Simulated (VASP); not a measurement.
# Cd4S3 (P1) in VASP: single point with PBE

Aim: the single point of Cd4S3 with PBE.

Program: VASP 6.6.1. These are calculated values, not measurements. Logs are shortened: lines on timing, memory, paths and dates and some standing lists are left out, and cuts for length are marked.

## 1. The cell of the first run

The typed cell holds 7 atoms: a = 4.173 Å, b = 4.173 Å, c = 13.293 Å, α = 89.57°, β = 97.68°, γ = 120.04°.

## 2. Single point, PBE

INCAR

```
SYSTEM = Cd4S3
  PREC = Accurate
  ENCUT = 520
  EDIFF = 1E-6
  ISMEAR = 0
  SIGMA = 0.2
  LREAL = .FALSE.
  LASPH = .TRUE.
  NELM = 80
  ALGO = Normal
  ISIF = 2
  LWAVE = .FALSE.
  LCHARG = .FALSE.
  GGA = PE
  NBANDS = 42
```

KPOINTS

```
regular mesh
0
G
  6 6 2
  0 0 0
```

POSCAR

```
Cd4S3
1.0
    4.1634335890     -0.0046374292     -0.2878703003
   -2.0885805539      3.6123492452      0.0164902165
   -0.8635999183     -0.4458275602     13.2571475953
Cd S
4 3
Direct
    0.0668665138      1.0328683195      0.5513607359
    0.5436277221      0.7646765912      0.8157260995
    0.2569301929      0.6344246610      0.2903919529
   -0.2885114203      0.8544259505      0.0256436048
    0.3626482455      0.6824978641      0.4837599425
    0.1731404690      1.0812586242      0.7450125054
   -0.1147017230      0.9498479896      0.2217051587
```

Potentials or basis: VASP PAW PBE potentials, release 64 (Cd, S).

On the command line:

```console
$ cat potpaw_PBE.64/Cd/POTCAR potpaw_PBE.64/S/POTCAR > POTCAR
$ mpirun -np 1 vasp_std > vasp.out
```

OUTCAR:

```text
SYSTEM = Cd4S3
   PREC = Accurate
   ENCUT = 520
   EDIFF = 1E-6
   ISMEAR = 0
   LREAL = .FALSE.
   LASPH = .TRUE.
   NELM = 80
   ISIF = 2
   GGA = PE

 ion  position               nearest neighbor table
   1  0.067  0.033  0.551-   6 2.54   5 2.57   5 2.57   5 2.57
   2  0.544  0.765  0.816-   6 2.58   6 2.58   6 2.59   4 2.77
   3  0.257  0.634  0.290-   5 2.54   7 2.57   7 2.57   7 2.57
   4  0.711  0.854  0.026-   7 2.59   2 2.77
   5  0.363  0.682  0.484-   3 2.54   1 2.57   1 2.57   1 2.57
   6  0.173  0.081  0.745-   1 2.54   2 2.58   2 2.58   2 2.59
   7  0.885  0.950  0.222-   3 2.57   3 2.57   3 2.57   4 2.59

  LATTYP: Found a triclinic cell.
 ALAT       =     4.1733763388
 B/A-ratio  =     0.9998403066
 C/A-ratio  =     3.1851248485
 COS(alpha) =     0.0074247522
 COS(beta)  =     0.1335689949
 COS(gamma) =     0.5005754557

  Lattice vectors:

 A1 = (   4.1634335890,  -0.0046374292,  -0.2878703003)
 A2 = (   2.0885805539,  -3.6123492452,  -0.0164902165)
 A3 = (   0.8635999183,   0.4458275602, -13.2571475953)

Analysis of symmetry for initial positions (statically):
=====================================================================
 Subroutine PRICEL returns:
 Original cell was already a primitive cell.

 Routine SETGRP: Setting up the symmetry group for a
 triclinic supercell.

 Subroutine GETGRP returns: Found  1 space group operations
 (whereof  1 operations were pure point group operations)
 out of a pool of  2 trial point group operations.

The static configuration has the point symmetry C_1 .

Analysis of symmetry for dynamics (positions and initial velocities):
=====================================================================
 Subroutine PRICEL returns:
 Original cell was already a primitive cell.

 Routine SETGRP: Setting up the symmetry group for a
 triclinic supercell.

 Subroutine GETGRP returns: Found  1 space group operations
 (whereof  1 operations were pure point group operations)
 out of a pool of  2 trial point group operations.

The dynamic configuration has the point symmetry C_1 .

 Subroutine INISYM returns: Found  1 space group operations
 (whereof  1 operations are pure point group operations),
 and found     1 'primitive' translations

----------------------------------------------------------------------------------------

                                     Primitive cell

  volume of cell :     198.1207

  direct lattice vectors                    reciprocal lattice vectors
     4.163433589 -0.004637429 -0.287870300     0.241755643  0.139684439  0.020445976
    -2.088580554  3.612349245  0.016490217     0.000958101  0.277339253  0.009389116
    -0.863599918 -0.445827560 13.257147595     0.005248374  0.002688181  0.075863300

  length of vectors
     4.173376339  4.172709878 13.292724679     0.279956374  0.277499792  0.076092128

  position of ions in fractional coordinates (direct lattice)
     0.066866514  0.032868319  0.551360736
     0.543627722  0.764676591  0.815726099
     0.256930193  0.634424661  0.290391953
     0.711488580  0.854425951  0.025643605
     0.362648245  0.682497864  0.483759943
     0.173140469  0.081258624  0.745012505
     0.885298277  0.949847990  0.221705159

  ion indices of the primitive-cell ions
   primitive index   ion index
                 1           1
                 2           2
                 3           3
                 4           4
                 5           5
                 6           6
                 7           7

----------------------------------------------------------------------------------------

 KPOINTS: regular mesh

Automatic generation of k-mesh.
 Grid dimensions read from file:
 generate k-points for:    6    6    2

 Generating k-lattice:

  Cartesian coordinates                     Fractional coordinates (reciprocal lattice)
     0.040292607  0.023280740  0.003407663     0.166666667 -0.000000000  0.000000000
     0.000159683  0.046223209  0.001564853    -0.000000000  0.166666667  0.000000000
     0.002624187  0.001344091  0.037931650     0.000000000 -0.000000000  0.500000000

  Length of vectors
     0.046659396  0.046249965  0.038046064

  Shift w.r.t. Gamma in fractional coordinates (k-lattice)
     0.000000000  0.000000000  0.000000000

 Subroutine IBZKPT returns following result:
 ===========================================

 Found     40 irreducible k-points:

 Following reciprocal coordinates:
            Coordinates               Weight
  0.000000  0.000000  0.000000      1.000000
  0.166667  0.000000 -0.000000      2.000000
  0.333333 -0.000000 -0.000000      2.000000
  0.500000  0.000000 -0.000000      1.000000
  0.000000  0.166667 -0.000000      2.000000
  0.166667  0.166667 -0.000000      2.000000
[... 16 lines left out ...]
  0.333333 -0.000000  0.500000      2.000000
  0.500000 -0.000000  0.500000      1.000000
 [... further k-points ...]
   k-points           NKPTS =     40   k-points in BZ     NKDIM =     40   number of bands    NBANDS=     42
   number of dos      NEDOS =    301   number of ions     NIONS =      7
   total plane-waves  NPLWV = 102400
   dimension x,y,z NGX =    32 NGY =   32 NGZ =  100
   dimension x,y,z NGXF=    64 NGYF=   64 NGZF=  200
   ions per type =               4   3
   NGX,Y,Z   is equivalent  to a cutoff of  12.75, 12.75, 12.51 a.u.
   NGXF,Y,Z  is equivalent  to a cutoff of  25.49, 25.50, 25.01 a.u.
 SYSTEM =  Cd4S3
   PREC   = accura    normal or accurate (medium, high low for compatibility)
   ISTART =      0    job   : 0-new  1-cont  2-samecut
   ICHARG =      2    charge: 1-file 2-atom 10-const
   ISPIN  =      1    spin polarized calculation?
   LNONCOLLINEAR =      F non collinear calculations
   LSORBIT =      F    spin-orbit coupling
   LASPH  =      T    aspherical Exc in radial PAW
   ENCUT  =  520.0 eV  38.22 Ry    6.18 a.u.   7.76  7.76 24.72*2*pi/ulx,y,z
   NELM   =     80;   NELMIN=  2; NELMDL= -5     # of ELM steps
   EDIFF  = 0.1E-05   stopping-criterion for ELM
   LREAL  =      F    real-space projection
   EDIFFG = 0.1E-04   stopping-criterion for IOM
   NSW    =      0    number of steps for IOM
   IBRION =     -1    ionic relax: 0-MD 1-quasi-New 2-CG
   NFREE  =      0    steps in history (QN), initial steepest desc. (CG)
   ISIF   =      2    stress and relaxation
   ISYM   =      2    0-nonsym 1-usesym 2-fastsym
   POTIM  = 0.5000    time-step for ionic-motion
   TEBEG  =    0.0;   TEEND  =   0.0 temperature during run
   PSTRESS=    0.0 pullay stress
   NELECT =      66.0000    total number of electrons
   NUPDOWN=      -1.0000    fix difference up-down
   EMIN   =  10.00;   EMAX   =-10.00  energy-range for DOS
   EFERMI =   0.00;   METHOD = LEGACY
   ISMEAR =     0;   SIGMA  =   0.20  broadening in eV -4-tet -1-fermi 0-gaus
   EFERMI_NEDOS =   21; number of points for ismear=-14 and -15
   IALGO  =     38    algorithm
   IMIX   =      4    mixing-type and parameters
     AMIX     =   0.40;   BMIX     =  1.00
     AMIX_MAG =   1.60;   BMIX_MAG =  1.00
  volume/ion in A,a.u.               =      28.30       191.00
  Fermi-wavevector in a.u.,A,eV,Ry     =   1.134870  2.144594 17.523356  1.287930
  Thomas-Fermi vector in A             =   2.271575
   LORBIT       =      0    0 simple, 1 ext, 2 COOP (PROOUT), +10 PAW based schemes
   GGA     = PE    functional components
   LHFCALC =     F    Hartree Fock is set to
   AEXX    =    0.0000 exact exchange contribution
   IVDW    =     0    specifies the selected vdW correction
   LEPSILON=     F    determine dielectric tensor
   LRPA    =     F    only Hartree local field effects (RPA)
 non-spin polarized calculation
 Gauss-broadening in eV      SIGMA  =   0.20
  energy-cutoff  :      520.00
  volume of cell :      198.12
 maximum number of plane-waves:      5360
   NGX = 15   NGY = 15   NGZ = 49

 number of electron      66.0000005 magnetization

 Free energy of the ion-electron system (eV)
  ---------------------------------------------------
  ext. energy  EPLUGINS =         0.00000000
  ---------------------------------------------------
  free energy    TOTEN  =       -18.66058705 eV

  energy without entropy =      -18.66046358  energy(sigma->0) =      -18.66052531

 E-fermi :   1.1363     XC(G=0):  -8.6581

 val. band max:        0.7098575201   @ k =   0.3333   0.3333   0.5000
 cond. band min:       1.5006516104   @ k =   0.0000   0.0000   0.5000
 fundamental gap:      0.7907940903
 Fermi energy:         1.1362949697

 k-point     1 :       0.0000    0.0000    0.0000
  band No.  band energies     occupation
      1     -11.6900      2.00000
      2     -11.4925      2.00000
      3     -11.2696      2.00000
      4      -7.3654      2.00000
      5      -7.2370      2.00000
      6      -7.2343      2.00000
[... 34 lines left out ...]
     41       7.2193      0.00000
     42       7.3128      0.00000

 k-point     2 :       0.1667    0.0000   -0.0000
  band No.  band energies     occupation
      1     -11.6128      2.00000
      2     -11.4337      2.00000
      3     -11.2164      2.00000
      4      -7.3524      2.00000
      5      -7.1972      2.00000
      6      -7.1893      2.00000
[... 34 lines left out ...]
     41       6.9462      0.00000
     42       7.2673      0.00000

 k-point     3 :       0.3333   -0.0000   -0.0000
  band No.  band energies     occupation
      1     -11.4546      2.00000
      2     -11.3184      2.00000
      3     -11.1100      2.00000
      4      -7.3338      2.00000
      5      -7.1373      2.00000
      6      -7.1215      2.00000
[... 897 lines left out ...]
      4      -7.3335      2.00000
      5      -7.1357      2.00000
      6      -7.1184      2.00000
[... 34 lines left out ...]
     41       6.4689      0.00000
     42       7.1693      0.00000

 k-point    24 :       0.5000   -0.0000    0.5000
  band No.  band energies     occupation
      1     -11.3735      2.00000
      2     -11.2626      2.00000
      3     -11.0570      2.00000
      4      -7.3236      2.00000
      5      -7.1140      2.00000
      6      -7.1053      2.00000
[... 34 lines left out ...]
     41       6.1947      0.00000
     42       7.3135      0.00000

 [... further k-points ...]

------------------------ aborting loop because EDIFF is reached ----------------------------------------

  FORCE on cell =-STRESS in cart. coord.  units (eV):
  Direction    XX          YY          ZZ          XY          YZ          ZX
  --------------------------------------------------------------------------------------
  -------------------------------------------------------------------------------------
  Total        0.3096736      0.3085021      0.4519452      0.0134171     -0.0207988     -0.0218916
  in kB        2.5042919      2.4948182      3.6548240      0.1085020     -0.1681976     -0.1770343
  external PRESSURE =       2.8846447 kB  Pullay stress =       0.0000000 kB

 VOLUME and BASIS-vectors are now :
 -----------------------------------------------------------------------------
  energy-cutoff  :      520.00
  volume of cell :      198.12
      direct lattice vectors                 reciprocal lattice vectors
     4.163433589 -0.004637429 -0.287870300     0.241755643  0.139684439  0.020445976
    -2.088580554  3.612349245  0.016490217     0.000958101  0.277339253  0.009389116
    -0.863599918 -0.445827560 13.257147595     0.005248374  0.002688181  0.075863300

 POSITION                                       TOTAL-FORCE (eV/Angst)
 -----------------------------------------------------------------------------------
     -0.26641     -0.12739      7.29076         0.000186      0.000066      0.004838
     -0.03819      2.39608     10.67032         0.000546      0.000766      0.005349
     -0.50612      2.16111      3.78627        -0.000724     -0.000170      0.001905
      1.15555      3.07175      0.14923        -0.001483     -0.001560     -0.009814
     -0.33336      2.24807      6.32014         0.000266      0.000541     -0.002323
     -0.09225     -0.03942      9.82824         0.000248     -0.000173      0.001002
      1.51058      3.32823      2.69999         0.000961      0.000531     -0.000956
 -----------------------------------------------------------------------------------
    total drift:                               -0.000469     -0.000499     -0.001966

  FREE ENERGIE OF THE ION-ELECTRON SYSTEM (eV)
  ---------------------------------------------------
  free  energy   TOTEN  =       -18.6605870485 eV

  energy  without entropy=      -18.6604635814  energy(sigma->0) =      -18.66052531
```

It took 8.4 min on 1 thread of Intel Xeon 8259CL, shared host; peak memory 0.46 GiB.

What came out:

```yaml
Free_energy: -18.6606 eV
Pressure: 0.3 GPa
Largest_force: 0.010 eV/Å
Band_gap_on_the_k_mesh: 0.79 eV (least direct gap 0.93 eV)
```

Forces in eV/Å, atoms in the order of the input:
```
Cd   0.000  0.000  0.005
Cd   0.001  0.001  0.005
Cd  -0.001  0.000  0.002
Cd  -0.001 -0.002 -0.010
S    0.000  0.001 -0.002
S    0.000  0.000  0.001
S    0.001  0.001 -0.001
```
